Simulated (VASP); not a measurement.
# Sr2Be2Te3 (P4/mmm) in VASP: single point with PBE

Aim: the single point of Sr2Be2Te3 with PBE.

Everything below comes from runs of VASP 6.6.1. Logs are shortened: lines on timing, memory, paths and dates and some standing lists are left out, and cuts for length are marked.

**1. The cell of the first run**

It takes space group P4/mmm (No. 123, tetragonal). Conventional cell: a = 6.404 Å, b = 6.404 Å, c = 6.170 Å, α = 90.00°, β = 90.00°, γ = 90.00°. Sr (site symmetry mmm) has 2 Be at 3.09 Å and 6 Te at 3.20 to 3.54 Å within 4.1 Å. Be (site symmetry mmm) has 2 Sr at 3.09 Å and 4 Te at 3.57 Å within 4.1 Å. Te (site symmetry 4mm) has 2 Te at 3.03 to 3.14 Å and 4 Sr at 3.54 Å and 4 Be at 3.57 Å within 4.0 Å. Te (site symmetry 4/mmm) has 4 Sr at 3.20 Å within 4.2 Å.

The cell was generated, and may not be a known phase.

**2. Single point, PBE**

Input file INCAR:

```
SYSTEM = Sr2Be2Te3
  PREC = Accurate
  ENCUT = 600
  EDIFF = 1E-6
  ISMEAR = 0
  SIGMA = 0.2
  LREAL = .False.
  LASPH = .True.
  NELM = 120
  ALGO = Normal
  ISIF = 2
  LWAVE = .False.
  LCHARG = .True.
  GGA = PE
  LELF = .True.
  LVHAR = .True.
  NBANDS = 30
  GGA_COMPAT = .False.
```

Input file KPOINTS:

```
Automatic mesh
0
Gamma
  3 3 3
  0 0 0
```

Input file POSCAR:

```
Sr2Be2Te3
1.0
    6.4044134391      0.0000000000      0.0000000000
    0.0000000000      6.4044134391      0.0000000000
    0.0000000000      0.0000000000      6.1701149184
Sr Be Te
2 2 3
Direct
    0.0000000000      0.5000000000      0.5000000000
    0.5000000000      0.0000000000      0.5000000000
    0.0000000000      0.5000000000      0.0000000000
    0.5000000000      0.0000000000      0.0000000000
    0.0000000000      0.0000000000      0.7451934528
    0.0000000000      0.0000000000      0.2548065472
    0.5000000000      0.5000000000      0.5000000000
```

Potentials or basis: VASP PAW PBE potentials, release 64 (Sr_sv, Be, Te).

Command:

```sh
cat potpaw_PBE.64/Sr_sv/POTCAR potpaw_PBE.64/Be/POTCAR potpaw_PBE.64/Te/POTCAR > POTCAR
mpirun -np 1 vasp_std > vasp.out
```

OUTCAR:

```text
SYSTEM = Sr2Be2Te3
   PREC = Accurate
   ENCUT = 600
   EDIFF = 1E-6
   ISMEAR = 0
   LREAL = .False.
   LASPH = .True.
   NELM = 120
   ISIF = 2
   GGA = PE

 ion  position               nearest neighbor table
   1  0.000  0.500  0.500-   3 3.09   3 3.09   7 3.20   7 3.20   6 3.54   5 3.54   6 3.54   5 3.54
                             2 4.53   2 4.53   2 4.53   2 4.53
   2  0.500  0.000  0.500-   4 3.09   4 3.09   7 3.20   7 3.20   6 3.54   5 3.54   5 3.54   6 3.54
                             1 4.53   1 4.53   1 4.53   1 4.53
   3  0.000  0.500  0.000-   1 3.09   1 3.09
   4  0.500  0.000  0.000-   2 3.09   2 3.09
   5  0.000  0.000  0.745-   6 3.03   6 3.14   2 3.54   1 3.54   1 3.54   2 3.54
   6  0.000  0.000  0.255-   5 3.03   5 3.14   1 3.54   2 3.54   1 3.54   2 3.54
   7  0.500  0.500  0.500-   1 3.20   2 3.20   2 3.20   1 3.20

  LATTYP: Found a simple tetragonal cell.
 ALAT       =     6.4044134391
 C/A-ratio  =     0.9634160844

  Lattice vectors:

 A1 = (   6.4044134391,   0.0000000000,   0.0000000000)
 A2 = (   0.0000000000,   6.4044134391,   0.0000000000)
 A3 = (   0.0000000000,   0.0000000000,   6.1701149184)

Analysis of symmetry for initial positions (statically):
=====================================================================
 Subroutine PRICEL returns:
 Original cell was already a primitive cell.

 Routine SETGRP: Setting up the symmetry group for a
 simple tetragonal supercell.

 Subroutine GETGRP returns: Found 16 space group operations
 (whereof 16 operations were pure point group operations)
 out of a pool of 16 trial point group operations.

The static configuration has the point symmetry D_4h.

Analysis of symmetry for dynamics (positions and initial velocities):
=====================================================================
 Subroutine PRICEL returns:
 Original cell was already a primitive cell.

 Routine SETGRP: Setting up the symmetry group for a
 simple tetragonal supercell.

 Subroutine GETGRP returns: Found 16 space group operations
 (whereof 16 operations were pure point group operations)
 out of a pool of 16 trial point group operations.

The dynamic configuration has the point symmetry D_4h.

 Subroutine INISYM returns: Found 16 space group operations
 (whereof 16 operations are pure point group operations),
 and found     1 'primitive' translations

----------------------------------------------------------------------------------------

                                     Primitive cell

  volume of cell :     253.0766

  direct lattice vectors                    reciprocal lattice vectors
     6.404413439  0.000000000  0.000000000     0.156142324  0.000000000  0.000000000
     0.000000000  6.404413439  0.000000000     0.000000000  0.156142324  0.000000000
     0.000000000  0.000000000  6.170114918     0.000000000  0.000000000  0.162071536

  length of vectors
     6.404413439  6.404413439  6.170114918     0.156142324  0.156142324  0.162071536

  position of ions in fractional coordinates (direct lattice)
     0.000000000  0.500000000  0.500000000
     0.500000000  0.000000000  0.500000000
     0.000000000  0.500000000  0.000000000
     0.500000000  0.000000000  0.000000000
     0.000000000  0.000000000  0.745193453
     0.000000000  0.000000000  0.254806547
     0.500000000  0.500000000  0.500000000

  ion indices of the primitive-cell ions
   primitive index   ion index
                 1           1
                 2           2
                 3           3
                 4           4
                 5           5
                 6           6
                 7           7

----------------------------------------------------------------------------------------

 KPOINTS: Automatic mesh

Automatic generation of k-mesh.
 Grid dimensions read from file:
 generate k-points for:    3    3    3

 Generating k-lattice:

  Cartesian coordinates                     Fractional coordinates (reciprocal lattice)
     0.052047441  0.000000000  0.000000000     0.333333333  0.000000000  0.000000000
     0.000000000  0.052047441  0.000000000     0.000000000  0.333333333  0.000000000
     0.000000000  0.000000000  0.054023845     0.000000000  0.000000000  0.333333333

  Length of vectors
     0.052047441  0.052047441  0.054023845

  Shift w.r.t. Gamma in fractional coordinates (k-lattice)
     0.000000000  0.000000000  0.000000000

 Subroutine IBZKPT returns following result:
 ===========================================

 Found      6 irreducible k-points:

 Following reciprocal coordinates:
            Coordinates               Weight
  0.000000  0.000000  0.000000      1.000000
  0.333333  0.000000  0.000000      4.000000
  0.333333  0.333333  0.000000      4.000000
  0.000000  0.000000  0.333333      2.000000
  0.333333  0.000000  0.333333      8.000000
  0.333333  0.333333  0.333333      8.000000
   k-points           NKPTS =      6   k-points in BZ     NKDIM =      6   number of bands    NBANDS=     30
   number of dos      NEDOS =    301   number of ions     NIONS =      7
   total plane-waves  NPLWV = 145800
   dimension x,y,z NGX =    54 NGY =   54 NGZ =   50
   dimension x,y,z NGXF=   108 NGYF=  108 NGZF=  100
   ions per type =               2   2   3
   NGX,Y,Z   is equivalent  to a cutoff of  14.02, 14.02, 13.47 a.u.
   NGXF,Y,Z  is equivalent  to a cutoff of  28.03, 28.03, 26.94 a.u.
 SYSTEM =  Sr2Be2Te3
   PREC   = accura    normal or accurate (medium, high low for compatibility)
   ISTART =      0    job   : 0-new  1-cont  2-samecut
   ICHARG =      2    charge: 1-file 2-atom 10-const
   ISPIN  =      1    spin polarized calculation?
   LNONCOLLINEAR =      F non collinear calculations
   LSORBIT =      F    spin-orbit coupling
   LASPH  =      T    aspherical Exc in radial PAW
   ENCUT  =  600.0 eV  44.10 Ry    6.64 a.u.  12.79 12.79 12.32*2*pi/ulx,y,z
   NELM   =    120;   NELMIN=  2; NELMDL= -5     # of ELM steps
   EDIFF  = 0.1E-05   stopping-criterion for ELM
   LREAL  =      F    real-space projection
   EDIFFG = 0.1E-04   stopping-criterion for IOM
   NSW    =      0    number of steps for IOM
   IBRION =     -1    ionic relax: 0-MD 1-quasi-New 2-CG
   NFREE  =      0    steps in history (QN), initial steepest desc. (CG)
   ISIF   =      2    stress and relaxation
   ISYM   =      2    0-nonsym 1-usesym 2-fastsym
   POTIM  = 0.5000    time-step for ionic-motion
   TEBEG  =    0.0;   TEEND  =   0.0 temperature during run
   PSTRESS=    0.0 pullay stress
   NELECT =      42.0000    total number of electrons
   NUPDOWN=      -1.0000    fix difference up-down
   EMIN   =  10.00;   EMAX   =-10.00  energy-range for DOS
   EFERMI =   0.00;   METHOD = LEGACY
   ISMEAR =     0;   SIGMA  =   0.20  broadening in eV -4-tet -1-fermi 0-gaus
   EFERMI_NEDOS =   21; number of points for ismear=-14 and -15
   IALGO  =     38    algorithm
   IMIX   =      4    mixing-type and parameters
     AMIX     =   0.40;   BMIX     =  1.00
     AMIX_MAG =   1.60;   BMIX_MAG =  1.00
  volume/ion in A,a.u.               =      36.15       243.98
  Fermi-wavevector in a.u.,A,eV,Ry     =   0.899651  1.700093 11.012167  0.809371
  Thomas-Fermi vector in A             =   2.022511
   LORBIT       =      0    0 simple, 1 ext, 2 COOP (PROOUT), +10 PAW based schemes
   GGA     = PE    functional components
   LHFCALC =     F    Hartree Fock is set to
   AEXX    =    0.0000 exact exchange contribution
   IVDW    =     0    specifies the selected vdW correction
   LEPSILON=     F    determine dielectric tensor
   LRPA    =     F    only Hartree local field effects (RPA)
 non-spin polarized calculation
 Gauss-broadening in eV      SIGMA  =   0.20
  energy-cutoff  :      600.00
  volume of cell :      253.08
 maximum number of plane-waves:      8474
 NGX is ok and might be reduce to    54

 number of electron      42.0000000 magnetization

 Free energy of the ion-electron system (eV)
  ---------------------------------------------------
  ext. energy  EPLUGINS =         0.00000000
  ---------------------------------------------------
  free energy    TOTEN  =       -19.67845815 eV

  energy without entropy =      -19.66259928  energy(sigma->0) =      -19.67052872

 E-fermi :   2.2946     XC(G=0):  -7.9183

 val. band max:        1.9963129486   @ k =   0.3333   0.0000   0.3333
 cond. band min:       2.5238056891   @ k =   0.0000   0.0000   0.3333
 fundamental gap:      0.5274927406
 Fermi energy:         2.2945662276

 k-point     1 :       0.0000    0.0000    0.0000
  band No.  band energies     occupation
      1     -32.7913      2.00000
      2     -32.7862      2.00000
      3     -14.8815      2.00000
      4     -14.8815      2.00000
      5     -14.8711      2.00000
      6     -14.8526      2.00000
[... 22 lines left out ...]
     29       5.8583      0.00000
     30       5.9063      0.00000

 k-point     2 :       0.3333    0.0000    0.0000
  band No.  band energies     occupation
      1     -32.7900      2.00000
      2     -32.7875      2.00000
      3     -14.8839      2.00000
      4     -14.8725      2.00000
      5     -14.8658      2.00000
      6     -14.8565      2.00000
[... 22 lines left out ...]
     29       5.5838      0.00000
     30       5.5949      0.00000

 k-point     3 :       0.3333    0.3333    0.0000
  band No.  band energies     occupation
      1     -32.7894      2.00000
      2     -32.7881      2.00000
      3     -14.9228      2.00000
      4     -14.8629      2.00000
      5     -14.8582      2.00000
      6     -14.8550      2.00000
[... 22 lines left out ...]
     29       5.8222      0.00000
     30       6.5751      0.00000

 k-point     4 :       0.0000    0.0000    0.3333
  band No.  band energies     occupation
      1     -32.7913      2.00000
      2     -32.7862      2.00000
      3     -14.8813      2.00000
      4     -14.8813      2.00000
      5     -14.8727      2.00000
      6     -14.8531      2.00000
[... 22 lines left out ...]
     29       5.9071      0.00000
     30       6.2433      0.00000

 k-point     5 :       0.3333    0.0000    0.3333
  band No.  band energies     occupation
      1     -32.7900      2.00000
      2     -32.7875      2.00000
      3     -14.8832      2.00000
      4     -14.8722      2.00000
      5     -14.8671      2.00000
      6     -14.8573      2.00000
[... 22 lines left out ...]
     29       5.9756      0.00000
     30       6.4931      0.00000

 k-point     6 :       0.3333    0.3333    0.3333
  band No.  band energies     occupation
      1     -32.7894      2.00000
      2     -32.7881      2.00000
      3     -14.9214      2.00000
      4     -14.8639      2.00000
      5     -14.8590      2.00000
      6     -14.8547      2.00000
[... 22 lines left out ...]
     29       5.8219      0.00000
     30       6.6992      0.00000

------------------------ aborting loop because EDIFF is reached ----------------------------------------

  FORCE on cell =-STRESS in cart. coord.  units (eV):
  Direction    XX          YY          ZZ          XY          YZ          ZX
  --------------------------------------------------------------------------------------
  -------------------------------------------------------------------------------------
  Total       -0.3620509     -0.3620509     -1.0103871      0.0000000      0.0000000     -0.0000000
  in kB       -2.2920718     -2.2920718     -6.3965587      0.0000000      0.0000000     -0.0000000
  external PRESSURE =      -3.6602341 kB  Pullay stress =       0.0000000 kB

 VOLUME and BASIS-vectors are now :
 -----------------------------------------------------------------------------
  energy-cutoff  :      600.00
  volume of cell :      253.08
      direct lattice vectors                 reciprocal lattice vectors
     6.404413439  0.000000000  0.000000000     0.156142324  0.000000000  0.000000000
     0.000000000  6.404413439  0.000000000     0.000000000  0.156142324  0.000000000
     0.000000000  0.000000000  6.170114918     0.000000000  0.000000000  0.162071536

 POSITION                                       TOTAL-FORCE (eV/Angst)
 -----------------------------------------------------------------------------------
      0.00000      3.20221      3.08506        -0.000000     -0.000000      0.000000
      3.20221      0.00000      3.08506        -0.000000     -0.000000      0.000000
      0.00000      3.20221      0.00000        -0.000000     -0.000000      0.000000
      3.20221      0.00000      0.00000        -0.000000     -0.000000      0.000000
      0.00000      0.00000      4.59793        -0.000000     -0.000000      0.023996
      0.00000      0.00000      1.57219         0.000000      0.000000     -0.023996
      3.20221      3.20221      3.08506        -0.000000     -0.000000      0.000000
 -----------------------------------------------------------------------------------
    total drift:                                0.000000     -0.000000      0.000000

  FREE ENERGIE OF THE ION-ELECTRON SYSTEM (eV)
  ---------------------------------------------------
  free  energy   TOTEN  =       -19.6784581541 eV

  energy  without entropy=      -19.6625992841  energy(sigma->0) =      -19.67052872
```

It took 1.9 min on 1 thread of Intel Xeon 8481C, shared host; peak memory 0.39 GiB.

What came out:

- Free energy: -19.6785 eV
- Pressure: -0.4 GPa
- Largest force: 0.024 eV/Å
- Band gap on the k mesh: 0.53 eV (least direct gap 0.57 eV)

Forces on the atoms (eV/Å):
```
Sr   0.000  0.000  0.000
Sr   0.000  0.000  0.000
Be   0.000  0.000  0.000
Be   0.000  0.000  0.000
Te   0.000  0.000  0.024
Te   0.000  0.000 -0.024
Te   0.000  0.000  0.000
```

Stress tensor (GPa, compression positive):
```
-0.23  0.00  0.00
 0.00 -0.23  0.00
 0.00  0.00 -0.64
```

Caveat: spin-orbit coupling is left out, which moves the levels of the heavy elements. A k mesh can miss the band edges.
